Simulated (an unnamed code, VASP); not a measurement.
**ZnCu in VASP and in the unnamed code**

File INCAR:

```
SYSTEM = ZnCu
PREC = Accurate
ENCUT = 520
EDIFF = 1E-6
ISMEAR = 0
SIGMA = 0.15
LREAL = .FALSE.
LASPH = .TRUE.
NELM = 60
ALGO = Fast
ISIF = 2
LWAVE = .FALSE.
LCHARG = .FALSE.
GGA = PE
NBANDS = 18
```

File KPOINTS:

```
Automatic mesh
0
G
  18 18 18
  0 0 0
```

Contents of POSCAR:

```
ZnCu
1.0
    2.6983866632      0.0000000000      0.0000000000
    0.0000000000      2.6983866632      0.0000000000
    0.0000000000      0.0000000000      3.5079026622
Zn Cu
1 1
Direct
    0.5000000000      0.5000000000      0.5000000000
    0.0000000000      0.0000000000      0.0000000000
```

Input for the unnamed code:

```yaml
crystal:
  lattice:
    - [2.6983866632, 0.0, 0.0]
    - [0.0, 2.6983866632, 0.0]
    - [0.0, 0.0, 3.5079026622]
  atoms:
    - { symbol: Zn, position: [0.5, 0.5, 0.5] }
    - { symbol: Cu, position: [0.0, 0.0, 0.0] }
basis:
  ecutwfc: 420
kpoints:
  mp_grid: { grid: [18, 18, 18] }
hamiltonian:
  xc: pbe
scf:
  occupations: { method: gaussian, width: 0.15 }
output:
  forces: true
  stress: true
  eigenvalues: true
```

Alike in both runs: task single point; functional PBE; k mesh 18 × 18 × 18; occupations gaussian, width 0.15 eV; no spin polarisation.

```csv
,VASP,unnamed code
version,VASP 6.6.1,unnamed code
potentials or method,"VASP PAW PBE potentials, release 64 (Zn, Cu)","scalar-relativistic, plane waves, PAW"
plane-wave cutoff (eV),520,420
valence electrons in the cell,23,31
```

The unnamed code gave:

| Quantity | Value |
| --- | --- |
| gap on the k mesh at the Fermi level (eV) | none |
| pressure (GPa) | 2.4 |
| traceless stress, the component that is largest in VASP (GPa) | -0.76 |

Which values does VASP return?

gap on the k mesh at the Fermi level (eV): none; pressure (GPa): 2.9; traceless stress, the component that is largest in VASP (GPa): -0.75.

A gap of «none» marks a metal or a gap that the smearing closes. VASP's potentials hold 23 valence electrons a cell and the unnamed code's 31, so a difference there can come from the potentials and not from the codes.

Time and hardware:

- unnamed code: 22 s of wall time on 1 thread of an Arm Neoverse N1, started by `dft run input.yaml --threads 1 --pin off --max-ram 2560MiB --backend cpu --events-out ev --progress --plain --runs-dir out`.

Each run was timed once on a host shared with other jobs, which can slow it. A run may also have computed things that aren't shown. The unnamed code was a development build. These times show the scale of the cost.
